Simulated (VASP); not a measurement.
Input of a VASP 6.6.1 run:

INCAR

```
ALGO = Fast
EDIFF = 1E-7
ENCUT = 520
GGA = PE
ISIF = 2
ISMEAR = 0
LASPH = True
LCHARG = False
LREAL = False
LWAVE = False
NBANDS = 44
NELM = 80
PREC = Accurate
SIGMA = 0.05
```

The input KPOINTS:

```
k-points
0
Gamma
  10 10 10
```

Contents of POSCAR:

```
CoSn
1.0
    5.2956988483      0.0000000000      0.0000000000
   -2.6478494242      4.5862097334      0.0000000000
    0.0000000000      0.0000000000      4.2312003079
Co Sn
3 3
Direct
    0.0000000000      0.5000000000      0.0000000000
    0.5000000000      0.5000000000      0.0000000000
    0.5000000000      0.0000000000      0.0000000000
    0.6666666667      0.3333333333      0.5000000000
    0.3333333333      0.6666666667      0.5000000000
    0.0000000000      0.0000000000      0.0000000000
```

Potentials or basis: VASP PAW PBE potentials, release 64 (Co, Sn_d).

Run with:

```bash
$ cat potpaw_PBE.64/Co/POTCAR potpaw_PBE.64/Sn_d/POTCAR > POTCAR
$ mpirun -np 1 vasp_std > vasp.out
```

Q: What does it give for the band gap on the k mesh?

A: Zero (an odd number of electrons rules out a gap without spin polarisation).

Q: What does it give for the pressure?

A: -0.1 GPa.

Stress tensor (GPa, compression positive):
```
-0.02  0.00  0.00
 0.00 -0.02  0.00
 0.00  0.00 -0.12
```

Caveat: spin-orbit coupling is left out, which moves the levels of the heavy elements; the run has no spin polarisation. Spin polarisation is off, so any magnetic state and its effect on volume and gap are missing.

The PBE single point behind this (6 atoms in its input) needed 3.3 min (wall time) on one MPI rank of Intel Xeon 6975P-C (Granite Rapids). The host was shared, so the time is rough.
